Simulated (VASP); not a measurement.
Input of a VASP 6.6.1 run:

The input INCAR:

```
PREC     = Accurate       # precision mode
ENCUT    = 520            # plane-wave cutoff, eV
EDIFF    = 1E-6           # SCF threshold, eV
ISMEAR   = -1             # smearing method
SIGMA    = 0.05           # smearing width, eV
LREAL    = Auto         
LASPH    = True           # aspherical terms in the spheres
NELM     = 100            # most SCF steps
ALGO     = Normal         # electronic algorithm
ISIF     = 2              # what is computed and relaxed
LWAVE    = False          # write WAVECAR
LCHARG   = False          # write CHGCAR
GGA      = PE             # functional
IVDW     = 12             # dispersion correction
NBANDS   = 117            # bands
```

File KPOINTS:

```
Automatic mesh
0
Gamma
  1 1 1
```

POSCAR

```
CF4
1.0
    8.1733020000      0.0000000000      0.0000000000
    0.0000000000      8.1733020000      0.0000000000
    0.0000000000      0.0000000000      8.1733020000
C F
6 24
Direct
    0.8321973176      0.9887313597      0.0797719208
    0.3029375398      0.7871359703      0.0993723222
    0.0569170208      0.7916629044      0.6329999797
    0.6782448513      0.4609153069      0.8217241942
    0.1169661907      0.3479866522      0.4420000631
    0.6508874871      1.0219982083      0.5476733883
    0.6758712697      1.0072673199      0.0357872498
    0.8904479487      0.8460595240      0.0918478236
    0.9213289806      1.0718311889     -0.0287766193
    0.8435758277      1.0608074925      0.2234103181
    0.2673093445      0.8664184928      0.2370033556
    0.2606902327      0.8804642236     -0.0316273643
    0.4595327568      0.7472255399      0.1008282821
    0.2202292293      0.6423107821      0.1148373081
   -0.0224511464      0.7755861707      0.7751457122
   -0.0105832380      0.7162710983      0.5179424424
    0.0780957317      0.9367083218      0.5882567413
    0.2114445300      0.7128208403      0.6591338482
    0.8022950822      0.4949529578      0.9217816740
    0.5398674856      0.4493288025      0.9073688945
    0.6739503814      0.5883668559      0.7252148520
    0.7004880035      0.3073054195      0.7487182047
    0.0310890262      0.3775218388      0.3024848464
    0.0306240978      0.3956418104      0.5759483744
    0.1578187127      0.1813098305      0.4316125845
    0.2670157055      0.4229257649      0.4412047909
    0.6432406389      0.8710555416      0.4701649346
    0.5217597490      1.1099920204      0.4927017257
    0.6299290054      1.0089679789      0.7099089205
    0.7956147956      1.1032994988      0.5174041042
```

Potentials or basis: VASP PAW PBE potentials, release 64 (C, F).

Command:

```sh
$ cat potpaw_PBE.64/C/POTCAR potpaw_PBE.64/F/POTCAR > POTCAR
$ mpirun -np 1 vasp_gam > vasp.out
```

Task: What does it give for the pressure?

Result: 1.4 GPa.

Task: Predict the dispersion energy per atom.

Result: -0.030 eV.

Task: Predict the largest force.

Result: 5.224 eV/Å.

Stress tensor (GPa, compression positive):
```
0.29 0.86 0.71
0.86 1.93 0.00
0.71 0.00 2.06
```

Caveat: the k points lie up to 0.77 Å⁻¹ apart; the atoms stand as in a frame of molecular dynamics.

Cost: the PBE+D3(BJ) single point behind this (30 atoms in its input) took 1.8 min of wall time on one MPI rank of Intel Xeon Platinum 8259CL (Skylake/Cascade Lake). The host was shared with other jobs, which can slow a run.
